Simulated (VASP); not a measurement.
Here is a VASP 6.6.1 calculation.

INCAR

```
PREC = Accurate ; ENCUT = 550
EDIFF = 1E-7 ; ISMEAR = 0
SIGMA = 0.1 ; LREAL = F
LASPH = T ; NELM = 120
ALGO = Normal ; ISIF = 3
LWAVE = F ; LCHARG = F
GGA = PE ; IBRION = 2
NSW = 90 ; EDIFFG = -0.04
GGA_COMPAT = F ; NELMIN = 4
KPAR = 8
```

File KPOINTS:

```
Automatic mesh
0
Gamma
  8 8 8
```

File POSCAR:

```
Ti4W
1.0
   -1.5493937600      1.5493937600      7.7469688100
    1.5493937600     -1.5493937600      7.7469688100
    1.5493937600      1.5493937600     -7.7469688100
Ti W
4 1
Direct
    0.8000000000      0.8000000000      0.0000000000
    0.4000000000      0.4000000000      0.0000000000
    0.6000000000      0.6000000000      0.0000000000
    0.2000000000      0.2000000000      0.0000000000
    0.0000000000      0.0000000000      0.0000000000
```

Potentials or basis: VASP PAW PBE potentials, release 64 (Ti_sv, W_sv).

Run with:

```sh
$ cat potpaw_PBE.64/Ti_sv/POTCAR potpaw_PBE.64/W_sv/POTCAR > POTCAR
$ mpirun -np 8 vasp_std > vasp.out
```

**Question.** Estimate the space group after relaxing (to 0.1 Å).

**Answer.** I4/mmm (No. 139).

**Question.** Predict the relaxed volume.

**Answer.** 16.89 Å³/atom.

Step by step:
```csv
step,energy change (eV),largest force (eV/Å),pressure (GPa),volume (Å³)
1,0.0000,0.8096,18.94,74.39
2,0.0052,1.1544,-14.21,94.98
3,-0.5218,0.9869,-1.00,83.93
4,-0.5221,0.9828,-0.62,83.70
5,-0.5957,0.6769,-0.27,83.84
6,-0.6498,0.2562,0.80,84.09
7,-0.6635,0.1827,-1.10,85.38
8,-0.6640,0.1644,-1.49,85.67
9,-0.6737,0.1128,-1.05,85.45
10,-0.6797,0.1601,-0.33,85.12
11,-0.6798,0.1689,-0.23,85.08
12,-0.6815,0.1288,-0.09,84.93
13,-0.6830,0.0049,0.34,84.45
```

Time and hardware: the PBE cell relaxation behind this (5 atoms in its input) took 32 min of wall time on 8 MPI ranks of Intel Xeon Platinum 8259CL (Skylake/Cascade Lake). The host was shared, so the time is rough.
